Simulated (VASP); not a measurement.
Set up this calculation in VASP 6.6.1, as the native input.

| Quantity | Value |
| --- | --- |
| Task | single point |
| Functional | PBEsol |
| Potentials or basis | VASP PAW PBE potentials, release 64 (Pd) |
| Cutoff | 500 eV |
| k mesh | 15 × 15 × 4 |
| Occupations | fermi-dirac, width 0.05 eV |
| Spin | collinear spin |
| Starting moments | [0.176, 0.176, 0.171, 0.171] μB |
| Dipole correction | no |
| Further INCAR settings | ALGO = Normal; EDIFF = 1e-06; NBANDS = 32 |

The structure of Pd lies in POSCAR:

```
Pd
1.0
    2.6566469630      0.0000000000      0.0000000000
   -1.3283234815      2.3007237588      0.0000000000
    0.0000000000      0.0000000000      8.7803439585
Pd
4
Direct
    0.0000000000      1.0000000000      0.0000000000
    0.0000000000      1.0000000000      0.5000000000
    0.3333333333      0.6666666667      0.2500000000
    0.6666666667      0.3333333333      0.7500000000
```

This isn't the form of Pd at room conditions, which is fcc.

These files were run (other wordings do the same):

INCAR

```
SYSTEM = Pd
  PREC = Accurate
  ENCUT = 500
  EDIFF = 1E-6
  ISMEAR = -1
  SIGMA = 0.05
  LREAL = .FALSE.
  LASPH = .TRUE.
  NELM = 200
  ALGO = Normal
  ISIF = 2
  LWAVE = .FALSE.
  LCHARG = .FALSE.
  ISPIN = 2
  MAGMOM = 0.176 0.176 0.171 0.171
  LORBIT = 11
  LMAXMIX = 4
  GGA = PS
  NBANDS = 32
  GGA_COMPAT = .FALSE.
```

KPOINTS

```
Automatic mesh
0
G
  15 15 4
  0 0 0
```

Potentials or basis: VASP PAW PBE potentials, release 64 (Pd).

Run with:

```console
$ cat potpaw_PBE.64/Pd/POTCAR > POTCAR
$ mpirun -np 1 vasp_std > vasp.out
```

Results of the run:

```
Pressure                                              : 20.7 GPa
Band gap on the k mesh                                : zero (filled and empty bands overlap)
Net moment                                            : 0.00 μB per cell
Valence electrons inside the program's atomic spheres : Pd 9.65
```

Caveat: the cell stands under pressure; the PAW data sets were made with another functional, which shifts forces and pressure a little.

It took 5.4 min on 1 thread of Oxide Virtual Turin-like Processor (shared host), peak memory 0.26 GiB.
